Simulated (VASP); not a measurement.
# SiW7 (Pm-3m) in VASP: single point with PBE

Aim: the single point of SiW7 with PBE.

Everything below comes from runs of VASP 6.6.1. Logs are shortened: lines on timing, memory, paths and dates and some standing lists are left out, and cuts for length are marked.

## (1) The cell of the first run

It takes space group Pm-3m (No. 221, cubic). The conventional cell has a = 5.229 Å, b = 5.229 Å, c = 5.229 Å, α = 90.00°, β = 90.00°, γ = 90.00°. Within 3.4 Å of Si (site symmetry m-3m) lie 6 W at 2.61 Å. W (site symmetry m-3m) has 6 W at 2.61 Å within 3.4 Å. Within 3.4 Å of W (site symmetry 4/mmm) lie 2 Si at 2.61 Å and 4 W at 2.61 Å. Within 3.4 Å of W (site symmetry 4/mmm) lie 6 W at 2.61 Å.

The cell was generated, and may not be a known phase.

## (2) Single point, PBE

The input, INCAR:

```
SYSTEM = SiW7
PREC = Accurate ; ENCUT = 500
EDIFF = 1E-6 ; ISMEAR = 0
SIGMA = 0.2 ; LREAL = .FALSE.
LASPH = .TRUE. ; NELM = 120
ALGO = Normal ; ISIF = 2
LWAVE = .FALSE. ; LCHARG = .FALSE.
GGA = PE ; NBANDS = 61
GGA_COMPAT = .FALSE.
```

The input, KPOINTS:

```
regular mesh
0
G
  3 3 3
  0 0 0
```

The input, POSCAR:

```
SiW7
1.0
    5.2292553849      0.0000000000      0.0000000000
    0.0000000000      5.2292553849      0.0000000000
    0.0000000000      0.0000000000      5.2292553849
Si W
1 7
Direct
    0.5000000000      0.5000000000      0.5000000000
    0.0000000000      0.0000000000      0.0000000000
    0.0000000000      0.5000000000      0.5000000000
    0.5000000000      0.0000000000      0.5000000000
    0.5000000000      0.5000000000      0.0000000000
    0.5000000000      0.0000000000      0.0000000000
    0.0000000000      0.5000000000      0.0000000000
    0.0000000000      0.0000000000      0.5000000000
```

Potentials or basis: VASP PAW PBE potentials, release 64 (Si, W_sv).

Command:

```
$ cat potpaw_PBE.64/Si/POTCAR potpaw_PBE.64/W_sv/POTCAR > POTCAR
$ mpirun -np 1 vasp_std > vasp.out
```

OUTCAR:

```text
SYSTEM = SiW7
   PREC = Accurate
   ENCUT = 500
   EDIFF = 1E-6
   ISMEAR = 0
   LREAL = .FALSE.
   LASPH = .TRUE.
   NELM = 120
   ISIF = 2
   GGA = PE

 ion  position               nearest neighbor table
   1  0.500  0.500  0.500-   3 2.61   4 2.61   5 2.61   5 2.61   4 2.61   3 2.61
   2  0.000  0.000  0.000-   6 2.61   7 2.61   8 2.61   8 2.61   7 2.61   6 2.61
   3  0.000  0.500  0.500-   1 2.61   7 2.61   8 2.61   7 2.61   8 2.61   1 2.61
   4  0.500  0.000  0.500-   1 2.61   6 2.61   8 2.61   6 2.61   1 2.61   8 2.61
   5  0.500  0.500  0.000-   1 2.61   6 2.61   7 2.61   1 2.61   6 2.61   7 2.61
   6  0.500  0.000  0.000-   2 2.61   4 2.61   5 2.61   4 2.61   5 2.61   2 2.61
   7  0.000  0.500  0.000-   2 2.61   3 2.61   5 2.61   3 2.61   2 2.61   5 2.61
   8  0.000  0.000  0.500-   2 2.61   3 2.61   4 2.61   2 2.61   3 2.61   4 2.61

  LATTYP: Found a simple cubic cell.
 ALAT       =     5.2292553849

  Lattice vectors:

 A1 = (   5.2292553849,   0.0000000000,   0.0000000000)
 A2 = (   0.0000000000,   5.2292553849,   0.0000000000)
 A3 = (   0.0000000000,   0.0000000000,   5.2292553849)

Analysis of symmetry for initial positions (statically):
=====================================================================
 Subroutine PRICEL returns:
 Original cell was already a primitive cell.

 Routine SETGRP: Setting up the symmetry group for a
 simple cubic supercell.

 Subroutine GETGRP returns: Found 48 space group operations
 (whereof 48 operations were pure point group operations)
 out of a pool of 48 trial point group operations.

The static configuration has the point symmetry O_h .

Analysis of symmetry for dynamics (positions and initial velocities):
=====================================================================
 Subroutine PRICEL returns:
 Original cell was already a primitive cell.

 Routine SETGRP: Setting up the symmetry group for a
 simple cubic supercell.

 Subroutine GETGRP returns: Found 48 space group operations
 (whereof 48 operations were pure point group operations)
 out of a pool of 48 trial point group operations.

The dynamic configuration has the point symmetry O_h .

 Subroutine INISYM returns: Found 48 space group operations
 (whereof 48 operations are pure point group operations),
 and found     1 'primitive' translations

----------------------------------------------------------------------------------------

                                     Primitive cell

  volume of cell :     142.9946

  direct lattice vectors                    reciprocal lattice vectors
     5.229255385  0.000000000  0.000000000     0.191231815  0.000000000  0.000000000
     0.000000000  5.229255385  0.000000000     0.000000000  0.191231815  0.000000000
     0.000000000  0.000000000  5.229255385     0.000000000  0.000000000  0.191231815

  length of vectors
     5.229255385  5.229255385  5.229255385     0.191231815  0.191231815  0.191231815

  position of ions in fractional coordinates (direct lattice)
     0.500000000  0.500000000  0.500000000
     0.000000000  0.000000000  0.000000000
     0.000000000  0.500000000  0.500000000
     0.500000000  0.000000000  0.500000000
     0.500000000  0.500000000  0.000000000
     0.500000000  0.000000000  0.000000000
     0.000000000  0.500000000  0.000000000
     0.000000000  0.000000000  0.500000000

  ion indices of the primitive-cell ions
   primitive index   ion index
                 1           1
                 2           2
                 3           3
                 4           4
                 5           5
                 6           6
                 7           7
                 8           8

----------------------------------------------------------------------------------------

 KPOINTS: regular mesh

Automatic generation of k-mesh.
 Grid dimensions read from file:
 generate k-points for:    3    3    3

 Generating k-lattice:

  Cartesian coordinates                     Fractional coordinates (reciprocal lattice)
     0.063743938  0.000000000  0.000000000     0.333333333  0.000000000  0.000000000
     0.000000000  0.063743938  0.000000000     0.000000000  0.333333333  0.000000000
     0.000000000  0.000000000  0.063743938     0.000000000  0.000000000  0.333333333

  Length of vectors
     0.063743938  0.063743938  0.063743938

  Shift w.r.t. Gamma in fractional coordinates (k-lattice)
     0.000000000  0.000000000  0.000000000

 Subroutine IBZKPT returns following result:
 ===========================================

 Found      4 irreducible k-points:

 Following reciprocal coordinates:
            Coordinates               Weight
  0.000000  0.000000  0.000000      1.000000
  0.333333  0.000000  0.000000      6.000000
  0.333333  0.333333  0.000000     12.000000
  0.333333  0.333333  0.333333      8.000000
   k-points           NKPTS =      4   k-points in BZ     NKDIM =      4   number of bands    NBANDS=     61
   number of dos      NEDOS =    301   number of ions     NIONS =      8
   total plane-waves  NPLWV =  64000
   dimension x,y,z NGX =    40 NGY =   40 NGZ =   40
   dimension x,y,z NGXF=    80 NGYF=   80 NGZF=   80
   ions per type =               1   7
   NGX,Y,Z   is equivalent  to a cutoff of  12.72, 12.72, 12.72 a.u.
   NGXF,Y,Z  is equivalent  to a cutoff of  25.43, 25.43, 25.43 a.u.
 SYSTEM =  SiW7
   PREC   = accura    normal or accurate (medium, high low for compatibility)
   ISTART =      0    job   : 0-new  1-cont  2-samecut
   ICHARG =      2    charge: 1-file 2-atom 10-const
   ISPIN  =      1    spin polarized calculation?
   LNONCOLLINEAR =      F non collinear calculations
   LSORBIT =      F    spin-orbit coupling
   LASPH  =      T    aspherical Exc in radial PAW
   ENCUT  =  500.0 eV  36.75 Ry    6.06 a.u.   9.53  9.53  9.53*2*pi/ulx,y,z
   NELM   =    120;   NELMIN=  2; NELMDL= -5     # of ELM steps
   EDIFF  = 0.1E-05   stopping-criterion for ELM
   LREAL  =      F    real-space projection
   EDIFFG = 0.1E-04   stopping-criterion for IOM
   NSW    =      0    number of steps for IOM
   IBRION =     -1    ionic relax: 0-MD 1-quasi-New 2-CG
   NFREE  =      0    steps in history (QN), initial steepest desc. (CG)
   ISIF   =      2    stress and relaxation
   ISYM   =      2    0-nonsym 1-usesym 2-fastsym
   POTIM  = 0.5000    time-step for ionic-motion
   TEBEG  =    0.0;   TEEND  =   0.0 temperature during run
   PSTRESS=    0.0 pullay stress
   NELECT =     102.0000    total number of electrons
   NUPDOWN=      -1.0000    fix difference up-down
   EMIN   =  10.00;   EMAX   =-10.00  energy-range for DOS
   EFERMI =   0.00;   METHOD = LEGACY
   ISMEAR =     0;   SIGMA  =   0.20  broadening in eV -4-tet -1-fermi 0-gaus
   EFERMI_NEDOS =   21; number of points for ismear=-14 and -15
   IALGO  =     38    algorithm
   IMIX   =      4    mixing-type and parameters
     AMIX     =   0.40;   BMIX     =  1.00
     AMIX_MAG =   1.60;   BMIX_MAG =  1.00
  volume/ion in A,a.u.               =      17.87       120.62
  Fermi-wavevector in a.u.,A,eV,Ry     =   1.462744  2.764186 29.111303  2.139620
  Thomas-Fermi vector in A             =   2.578921
   LORBIT       =      0    0 simple, 1 ext, 2 COOP (PROOUT), +10 PAW based schemes
   GGA     = PE    functional components
   LHFCALC =     F    Hartree Fock is set to
   AEXX    =    0.0000 exact exchange contribution
   IVDW    =     0    specifies the selected vdW correction
   LEPSILON=     F    determine dielectric tensor
   LRPA    =     F    only Hartree local field effects (RPA)
 non-spin polarized calculation
 Gauss-broadening in eV      SIGMA  =   0.20
  energy-cutoff  :      500.00
  volume of cell :      142.99
 maximum number of plane-waves:      3695
 NGX is ok and might be reduce to    40

 number of electron     102.0000024 magnetization

 Free energy of the ion-electron system (eV)
  ---------------------------------------------------
  ext. energy  EPLUGINS =         0.00000000
  ---------------------------------------------------
  free energy    TOTEN  =       -85.98354336 eV

  energy without entropy =      -85.81725329  energy(sigma->0) =      -85.90039832

 E-fermi :   9.2606     XC(G=0): -12.5128

 val. band max:        9.1439306251   @ k =   0.3333   0.3333   0.3333
 cond. band min:       9.2634440727   @ k =   0.3333   0.0000   0.0000
 fundamental gap:      0.1195134476
 Fermi energy:         9.2605628544

 k-point     1 :       0.0000    0.0000    0.0000
  band No.  band energies     occupation
      1     -64.8576      2.00000
      2     -64.8337      2.00000
      3     -64.8337      2.00000
      4     -64.5093      2.00000
      5     -64.4620      2.00000
      6     -64.4620      2.00000
[... 53 lines left out ...]
     60      11.5359      0.00000
     61      11.5359      0.00000

 k-point     2 :       0.3333    0.0000    0.0000
  band No.  band energies     occupation
      1     -64.8488      2.00000
      2     -64.8372      2.00000
      3     -64.8283      2.00000
      4     -64.5051      2.00000
      5     -64.4676      2.00000
      6     -64.4583      2.00000
[... 53 lines left out ...]
     60      11.7341      0.00000
     61      12.1341      0.00000

 k-point     3 :       0.3333    0.3333    0.0000
  band No.  band energies     occupation
      1     -64.8415      2.00000
      2     -64.8343      2.00000
      3     -64.8279      2.00000
      4     -64.4991      2.00000
      5     -64.4658      2.00000
      6     -64.4627      2.00000
[... 53 lines left out ...]
     60      11.4020      0.00000
     61      11.5349      0.00000

 k-point     4 :       0.3333    0.3333    0.3333
  band No.  band energies     occupation
      1     -64.8351      2.00000
      2     -64.8290      2.00000
      3     -64.8290      2.00000
      4     -64.4857      2.00000
      5     -64.4683      2.00000
      6     -64.4683      2.00000
[... 53 lines left out ...]
     60      11.7365      0.00000
     61      11.7452      0.00000

------------------------ aborting loop because EDIFF is reached ----------------------------------------

  FORCE on cell =-STRESS in cart. coord.  units (eV):
  Direction    XX          YY          ZZ          XY          YZ          ZX
  --------------------------------------------------------------------------------------
  -------------------------------------------------------------------------------------
  Total        0.3060278      0.3060278      0.3060278     -0.0000000     -0.0000000     -0.0000000
  in kB        3.4288774      3.4288774      3.4288774     -0.0000000     -0.0000000     -0.0000000
  external PRESSURE =       3.4288774 kB  Pullay stress =       0.0000000 kB

 VOLUME and BASIS-vectors are now :
 -----------------------------------------------------------------------------
  energy-cutoff  :      500.00
  volume of cell :      142.99
      direct lattice vectors                 reciprocal lattice vectors
     5.229255385  0.000000000  0.000000000     0.191231815  0.000000000  0.000000000
     0.000000000  5.229255385  0.000000000     0.000000000  0.191231815  0.000000000
     0.000000000  0.000000000  5.229255385     0.000000000  0.000000000  0.191231815

 POSITION                                       TOTAL-FORCE (eV/Angst)
 -----------------------------------------------------------------------------------
      2.61463      2.61463      2.61463         0.000000      0.000000      0.000000
      0.00000      0.00000      0.00000         0.000000      0.000000      0.000000
      0.00000      2.61463      2.61463         0.000000      0.000000      0.000000
      2.61463      0.00000      2.61463         0.000000      0.000000      0.000000
      2.61463      2.61463      0.00000         0.000000      0.000000      0.000000
      2.61463      0.00000      0.00000         0.000000      0.000000      0.000000
      0.00000      2.61463      0.00000         0.000000      0.000000      0.000000
      0.00000      0.00000      2.61463         0.000000      0.000000      0.000000
 -----------------------------------------------------------------------------------
    total drift:                                0.000000      0.000000     -0.000000

  FREE ENERGIE OF THE ION-ELECTRON SYSTEM (eV)
  ---------------------------------------------------
  free  energy   TOTEN  =       -85.9835433591 eV

  energy  without entropy=      -85.8172532859  energy(sigma->0) =      -85.90039832
```

Wall time 50 s (1 thread of Intel Xeon 8481C, shared host); peak memory 0.24 GiB.

What came out:

```yaml
Free_energy: -85.9835 eV
Pressure: 0.3 GPa
Band_gap_on_the_k_mesh: zero (bands 51 and 52 overlap by 1.03 eV)
```

Caveat: the k points lie up to 0.40 Å⁻¹ apart, too coarse for converged energies and pressures of a metal; spin-orbit coupling is left out, which moves the levels of the heavy elements.

The gap in the log of VASP goes by the Fermi energy; the results here count the filled bands.